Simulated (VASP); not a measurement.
# K (P6_3/mmc) in VASP: single point with PBE

Aim: the single point of K with PBE.

All numbers are computed with VASP 6.6.1; they aren't measurements. Logs are shortened: lines on timing, memory, paths and dates and some standing lists are left out, and cuts for length are marked.

### Step 1. The cell of the first run

The structure is hexagonal, space group P6_3/mmc (No. 194). Conventional cell: a = 3.613 Å, b = 3.613 Å, c = 11.742 Å, α = 90.00°, β = 90.00°, γ = 120.00°. Within 4.7 Å of K (site symmetry -3m) lie 12 K at 3.60 to 3.61 Å. Within 4.7 Å of K (site symmetry -6m2) lie 12 K at 3.60 to 3.61 Å.

This isn't the form of K at room conditions, which is bcc.

### Step 2. Single point, PBE (33.18 Å³/atom)

The input, POSCAR:

```
K
1.0
    3.6129155327      0.0000000000      0.0000000000
   -1.8064577664      3.1288766331      0.0000000000
    0.0000000000      0.0000000000     11.7419754814
K
4
Direct
    0.0000000000      0.0000000000      0.0000000000
    0.0000000000      0.0000000000      0.5000000000
    0.3333333333      0.6666666667      0.2500000000
    0.6666666667      0.3333333333      0.7500000000
```

The input, INCAR.step1:

```
PREC = Accurate
ENCUT = 520
EDIFF = 1E-6
ISMEAR = -1
SIGMA = 0.1
LREAL = F
LASPH = T
NELM = 60
ALGO = Normal
ISIF = 2
LWAVE = F
LCHARG = T
GGA = PE
NBANDS = 26
```

The input, KPOINTS.step1:

```
regular mesh
0
Gamma
  8 8 3
```

The input, INCAR.step2:

```
PREC = Accurate
ENCUT = 520
EDIFF = 1E-6
ISMEAR = -5
SIGMA = 0.1
LREAL = F
LASPH = T
NELM = 60
ALGO = Normal
ISIF = 2
LWAVE = F
LCHARG = F
GGA = PE
LORBIT = 11
NEDOS = 2001
ICHARG = 11
```

The input, KPOINTS.step2:

```
regular mesh
0
Gamma
  12 12 5
```

Potentials or basis: VASP PAW PBE potentials, release 64 (K_sv).

Run with:

```console
$ cat potpaw_PBE.64/K_sv/POTCAR > POTCAR
$ cp INCAR.step1 INCAR
$ cp KPOINTS.step1 KPOINTS
$ mpirun -np 1 vasp_std > vasp.out
$ cp INCAR.step2 INCAR
$ cp KPOINTS.step2 KPOINTS
$ mpirun -np 1 vasp_std > vasp.out
```

OUTCAR:

```text
PREC = Accurate
   ENCUT = 520
   EDIFF = 1E-6
   ISMEAR = -5
   LREAL = F
   LASPH = T
   NELM = 60
   ISIF = 2
   GGA = PE
   LORBIT = 11
   ICHARG = 11

 ion  position               nearest neighbor table
   1  0.000  0.000  0.000-   3 3.60   4 3.60   4 3.60   3 3.60   4 3.60   3 3.60
   2  0.000  0.000  0.500-   3 3.60   4 3.60   4 3.60   3 3.60   4 3.60   3 3.60
   3  0.333  0.667  0.250-   1 3.60   2 3.60   1 3.60   2 3.60   1 3.60   2 3.60
   4  0.667  0.333  0.750-   1 3.60   2 3.60   1 3.60   2 3.60   1 3.60   2 3.60

  LATTYP: Found a hexagonal cell.
 ALAT       =     3.6129155327
 C/A-ratio  =     3.2500000000

  Lattice vectors:

 A1 = (   3.6129155327,   0.0000000000,   0.0000000000)
 A2 = (  -1.8064577664,   3.1288766331,   0.0000000000)
 A3 = (   0.0000000000,   0.0000000000,  11.7419754814)

Analysis of symmetry for initial positions (statically):
=====================================================================
 Subroutine PRICEL returns:
 Original cell was already a primitive cell.

 Routine SETGRP: Setting up the symmetry group for a
 hexagonal supercell.

 Subroutine GETGRP returns: Found 24 space group operations
 (whereof 12 operations were pure point group operations)
 out of a pool of 24 trial point group operations.

The static configuration has the point symmetry D_3d.
 The point group associated with its full space group is D_6h.

Analysis of symmetry for dynamics (positions and initial velocities):
=====================================================================
 Subroutine PRICEL returns:
 Original cell was already a primitive cell.

 Routine SETGRP: Setting up the symmetry group for a
 hexagonal supercell.

 Subroutine GETGRP returns: Found 24 space group operations
 (whereof 12 operations were pure point group operations)
 out of a pool of 24 trial point group operations.

The dynamic configuration has the point symmetry D_3d.
 The point group associated with its full space group is D_6h.

 Subroutine INISYM returns: Found 24 space group operations
 (whereof 12 operations are pure point group operations),
 and found     1 'primitive' translations

----------------------------------------------------------------------------------------

                                     Primitive cell

  volume of cell :     132.7356

  direct lattice vectors                    reciprocal lattice vectors
     3.612915533  0.000000000  0.000000000     0.276784771  0.159801762  0.000000000
    -1.806457766  3.128876633  0.000000000     0.000000000  0.319603525  0.000000000
     0.000000000  0.000000000 11.741975481     0.000000000  0.000000000  0.085164545

  length of vectors
     3.612915533  3.612915533 11.741975481     0.319603525  0.319603525  0.085164545

  position of ions in fractional coordinates (direct lattice)
     0.000000000  0.000000000  0.000000000
     0.000000000  0.000000000  0.500000000
     0.333333333  0.666666667  0.250000000
     0.666666667  0.333333333  0.750000000

  ion indices of the primitive-cell ions
   primitive index   ion index
                 1           1
                 2           2
                 3           3
                 4           4

----------------------------------------------------------------------------------------

 KPOINTS: regular mesh

Automatic generation of k-mesh.
 Grid dimensions read from file:
 generate k-points for:   12   12    5

 Generating k-lattice:

  Cartesian coordinates                     Fractional coordinates (reciprocal lattice)
     0.023065398  0.013316814  0.000000000     0.083333333  0.000000000  0.000000000
     0.000000000  0.026633627  0.000000000     0.000000000  0.083333333  0.000000000
     0.000000000  0.000000000  0.017032909     0.000000000  0.000000000  0.200000000

  Length of vectors
     0.026633627  0.026633627  0.017032909

  Shift w.r.t. Gamma in fractional coordinates (k-lattice)
     0.000000000  0.000000000  0.000000000

 TETIRR: Found    662 inequivalent tetrahedra from     4320

 Subroutine IBZKPT returns following result:
 ===========================================

 Found     57 irreducible k-points:

 Following reciprocal coordinates:
            Coordinates               Weight
  0.000000  0.000000  0.000000      1.000000
  0.083333  0.000000  0.000000      6.000000
  0.166667  0.000000  0.000000      6.000000
  0.250000  0.000000  0.000000      6.000000
  0.333333  0.000000  0.000000      6.000000
  0.416667  0.000000  0.000000      6.000000
[... 16 lines left out ...]
  0.250000  0.000000  0.200000     12.000000
  0.333333  0.000000  0.200000     12.000000
 [... further k-points ...]
   k-points           NKPTS =     57   k-points in BZ     NKDIM =     57   number of bands    NBANDS=     22
   number of dos      NEDOS =   2001   number of ions     NIONS =      4
   total plane-waves  NPLWV =  70560
   dimension x,y,z NGX =    28 NGY =   28 NGZ =   90
   dimension x,y,z NGXF=    56 NGYF=   56 NGZF=  180
   ions per type =               4
   NGX,Y,Z   is equivalent  to a cutoff of  12.88, 12.88, 12.74 a.u.
   NGXF,Y,Z  is equivalent  to a cutoff of  25.77, 25.77, 25.48 a.u.
 SYSTEM =  unknown system
   PREC   = accura    normal or accurate (medium, high low for compatibility)
   ISTART =      0    job   : 0-new  1-cont  2-samecut
   ICHARG =     11    charge: 1-file 2-atom 10-const
   ISPIN  =      1    spin polarized calculation?
   LNONCOLLINEAR =      F non collinear calculations
   LSORBIT =      F    spin-orbit coupling
   LASPH  =      T    aspherical Exc in radial PAW
   ENCUT  =  520.0 eV  38.22 Ry    6.18 a.u.   6.72  6.72 21.83*2*pi/ulx,y,z
   NELM   =     60;   NELMIN=  2; NELMDL=  0     # of ELM steps
   EDIFF  = 0.1E-05   stopping-criterion for ELM
   LREAL  =      F    real-space projection
   EDIFFG = 0.1E-04   stopping-criterion for IOM
   NSW    =      0    number of steps for IOM
   IBRION =     -1    ionic relax: 0-MD 1-quasi-New 2-CG
   NFREE  =      0    steps in history (QN), initial steepest desc. (CG)
   ISIF   =      2    stress and relaxation
   ISYM   =      2    0-nonsym 1-usesym 2-fastsym
   POTIM  = 0.5000    time-step for ionic-motion
   TEBEG  =    0.0;   TEEND  =   0.0 temperature during run
   PSTRESS=    0.0 pullay stress
   NELECT =      36.0000    total number of electrons
   NUPDOWN=      -1.0000    fix difference up-down
   EMIN   =  10.00;   EMAX   =-10.00  energy-range for DOS
   EFERMI =   0.00;   METHOD = LEGACY
   ISMEAR =    -5;   SIGMA  =   0.10  broadening in eV -4-tet -1-fermi 0-gaus
   EFERMI_NEDOS =   21; number of points for ismear=-14 and -15
   IALGO  =     38    algorithm
   IMIX   =      4    mixing-type and parameters
     AMIX     =   0.40;   BMIX     =  1.00
     AMIX_MAG =   1.60;   BMIX_MAG =  1.00
  volume/ion in A,a.u.               =      33.18       223.94
  Fermi-wavevector in a.u.,A,eV,Ry     =   1.059692  2.002528 15.278638  1.122948
  Thomas-Fermi vector in A             =   2.195047
   LORBIT       =     11    0 simple, 1 ext, 2 COOP (PROOUT), +10 PAW based schemes
   GGA     = PE    functional components
   LHFCALC =     F    Hartree Fock is set to
   AEXX    =    0.0000 exact exchange contribution
   IVDW    =     0    specifies the selected vdW correction
   LEPSILON=     F    determine dielectric tensor
   LRPA    =     F    only Hartree local field effects (RPA)
 non-spin polarized calculation
 Fermi weights with tetrahedron method with Bloechl corrections
  energy-cutoff  :      520.00
  volume of cell :      132.74
 maximum number of plane-waves:      3607
 NGX is ok and might be reduce to    28

 number of electron      35.9999999 magnetization

 Free energy of the ion-electron system (eV)
  ---------------------------------------------------
  ext. energy  EPLUGINS =         0.00000000
  ---------------------------------------------------
  free energy    TOTEN  =        -0.82232892 eV

  energy without entropy =       -0.82232892  energy(sigma->0) =       -0.82232892

 E-fermi :   2.6559     XC(G=0):  -8.0167

 val. band max:        2.6530733755   @ k =   0.5000   0.0000   0.2000
 cond. band min:       2.6561730823   @ k =   0.5000   0.0000   0.2000
 fundamental gap:      0.0030997068
 Fermi energy:         2.6558509444

 k-point     1 :       0.0000    0.0000    0.0000
  band No.  band energies     occupation
      1     -29.6609      2.00000
      2     -29.6039      2.00000
      3     -29.6012      2.00000
      4     -29.5432      2.00000
      5     -13.5946      2.00000
      6     -13.2065      2.00000
[... 14 lines left out ...]
     21       4.1665      0.00000
     22       5.6041      0.00000

 k-point     2 :       0.0833    0.0000    0.0000
  band No.  band energies     occupation
      1     -29.6542      2.00000
      2     -29.5989      2.00000
      3     -29.5962      2.00000
      4     -29.5400      2.00000
      5     -13.5758      2.00000
      6     -13.2112      2.00000
[... 14 lines left out ...]
     21       4.1121      0.00000
     22       5.5485      0.00000

 k-point     3 :       0.1667    0.0000    0.0000
  band No.  band energies     occupation
      1     -29.6354      2.00000
      2     -29.5852      2.00000
      3     -29.5825      2.00000
      4     -29.5316      2.00000
      5     -13.5223      2.00000
      6     -13.2386      2.00000
[... 14 lines left out ...]
     21       3.9703      0.00000
     22       5.3641      0.00000
[... 476 lines left out ...]
 k-point    23 :       0.2500    0.0000    0.2000
  band No.  band energies     occupation
      1     -29.6065      2.00000
      2     -29.5786      2.00000
      3     -29.5514      2.00000
      4     -29.5232      2.00000
      5     -13.4401      2.00000
      6     -13.3569      2.00000
[... 14 lines left out ...]
     21       4.0800      0.00000
     22       4.9375      0.00000

 k-point    24 :       0.3333    0.0000    0.2000
  band No.  band energies     occupation
      1     -29.5782      2.00000
      2     -29.5567      2.00000
      3     -29.5356      2.00000
      4     -29.5139      2.00000
      5     -13.4512      2.00000
      6     -13.4123      2.00000
[... 14 lines left out ...]
     21       4.1277      0.00000
     22       4.5235      0.00000

 [... further k-points ...]

------------------------ aborting loop because EDIFF is reached ----------------------------------------

  FORCE on cell =-STRESS in cart. coord.  units (eV):
  Direction    XX          YY          ZZ          XY          YZ          ZX
  --------------------------------------------------------------------------------------
  -------------------------------------------------------------------------------------
  Total       10.0272526     10.0272526     10.0108716     -0.0000000     -0.0000000     -0.0000000
  in kB      121.0333687    121.0333687    120.8356423     -0.0000000     -0.0000000     -0.0000000
  external PRESSURE =     120.9674599 kB  Pullay stress =       0.0000000 kB

 VOLUME and BASIS-vectors are now :
 -----------------------------------------------------------------------------
  energy-cutoff  :      520.00
  volume of cell :      132.74
      direct lattice vectors                 reciprocal lattice vectors
     3.612915533  0.000000000  0.000000000     0.276784771  0.159801762  0.000000000
    -1.806457766  3.128876633  0.000000000     0.000000000  0.319603525  0.000000000
     0.000000000  0.000000000 11.741975481     0.000000000  0.000000000  0.085164545

 POSITION                                       TOTAL-FORCE (eV/Angst)
 -----------------------------------------------------------------------------------
      0.00000      0.00000      0.00000         0.000000      0.000000     -0.000000
      0.00000      0.00000      5.87099         0.000000      0.000000     -0.000000
     -0.00000      2.08592      2.93549         0.000000     -0.000000      0.000000
      1.80646      1.04296      8.80648        -0.000000      0.000000      0.000000
 -----------------------------------------------------------------------------------
    total drift:                               -0.000000      0.000000     -0.000000

  FREE ENERGIE OF THE ION-ELECTRON SYSTEM (eV)
  ---------------------------------------------------
  free  energy   TOTEN  =        -0.8223289239 eV

  energy  without entropy=       -0.8223289239  energy(sigma->0) =       -0.82232892

 total charge

# of ion       s       p       d       tot
------------------------------------------
    1        2.021   5.549   0.039   7.609
    2        2.021   5.549   0.039   7.609
    3        2.020   5.550   0.039   7.609
    4        2.020   5.550   0.039   7.609
--------------------------------------------------
tot          8.082  22.197   0.155  30.434
```

Run time: 76 s. Hardware: 1 thread of Intel Xeon 6975P-C (Granite Rapids), shared host; peak memory 0.3 GiB.

Results:

| Item | Value |
| --- | --- |
| Valence electrons inside the program's atomic spheres | K 7.61 |
